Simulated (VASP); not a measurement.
Wanted: the native input for a VASP 6.6.1 run.

| Item | Value |
| --- | --- |
| Task | relaxation of cell and atoms |
| Functional | PBEsol |
| Potentials or basis | VASP PAW PBE potentials, release 64 (Al, Cu) |
| Cutoff | 600 eV |
| k mesh | 8 × 8 × 8 |
| Occupations | gaussian, width 0.1 eV |
| Spin | no spin polarisation |
| Target pressure | 3 GPa |
| Dipole correction | no |
| Further INCAR settings | ALGO = Fast; EDIFF = 1e-07; IBRION = 2; EDIFFG = -0.008; NSW = 70; ISIF = 3 |

The structure of AlCu3 lies in POSCAR:

```
AlCu3
1.0
    4.1365162528      0.0000000000      0.0000000000
    0.0000000000      5.0703639085      0.0000000000
    0.0000000000      0.0000000000      4.4308120418
Al Cu
2 6
Direct
    0.0000000000      0.0000000000      0.6642284183
    0.5000000000      0.5000000000      0.3357715817
    0.0000000000      0.5000000000      0.6680840798
    0.5000000000      0.0000000000      0.3319159202
    0.0000000000      0.2510188889      0.1639074258
    0.0000000000      0.7489811111      0.1639074258
    0.5000000000      0.2489811111      0.8360925742
    0.5000000000      0.7510188889      0.8360925742
```

These files were run (other wordings do the same):

INCAR

```
ALGO     = Fast           # electronic algorithm
EDIFF    = 1E-7           # SCF threshold, eV
EDIFFG   = -0.008         # ionic threshold
ENCUT    = 600            # plane-wave cutoff, eV
GGA      = PS             # functional
IBRION   = 2              # ionic algorithm
ISIF     = 3              # what is computed and relaxed
ISMEAR   = 0              # smearing method
LASPH    = True           # aspherical terms in the spheres
LCHARG   = False          # write CHGCAR
LREAL    = False          # projectors in reciprocal space
LWAVE    = False          # write WAVECAR
NELM     = 100            # most SCF steps
NSW      = 70             # ionic steps
PREC     = Accurate       # precision mode
PSTRESS  = 30.0         
SIGMA    = 0.1            # smearing width, eV
```

KPOINTS

```
k-points
0
Gamma
  8 8 8
```

Potentials or basis: VASP PAW PBE potentials, release 64 (Al, Cu).

Launch:

```bash
$ cat potpaw_PBE.64/Al/POTCAR potpaw_PBE.64/Cu/POTCAR > POTCAR
$ mpirun -np 1 vasp_std > vasp.out
```

It gave:

| Item | Value |
| --- | --- |
| Relaxed volume | 11.77 Å³/atom |
| Relaxed cell | a = 4.155 Å, b = 5.093 Å, c = 4.450 Å, α = 90.00°, β = 90.00°, γ = 90.00° |
| Space group after relaxing (to 0.1 Å) | Pmmn (No. 59) |
| Energy change on relaxing (the run minimises the enthalpy) | -4.0 meV/atom |
| Ionic steps | 3 |
| Pressure after relaxing | 3.1 GPa |
| Largest force after relaxing | 0.003 eV/Å |
| Band gap on the k mesh | zero (bands 36 and 37 overlap by 4.14 eV) |

Caveat: the cell is relaxed towards a set pressure, so the run minimises the enthalpy, not the energy; the PAW data sets were made with another functional, which shifts forces and pressure a little.

It took 30 min on 1 thread of Oxide Virtual Turin-like Processor, with other jobs on the host, peak memory 0.52 GiB.
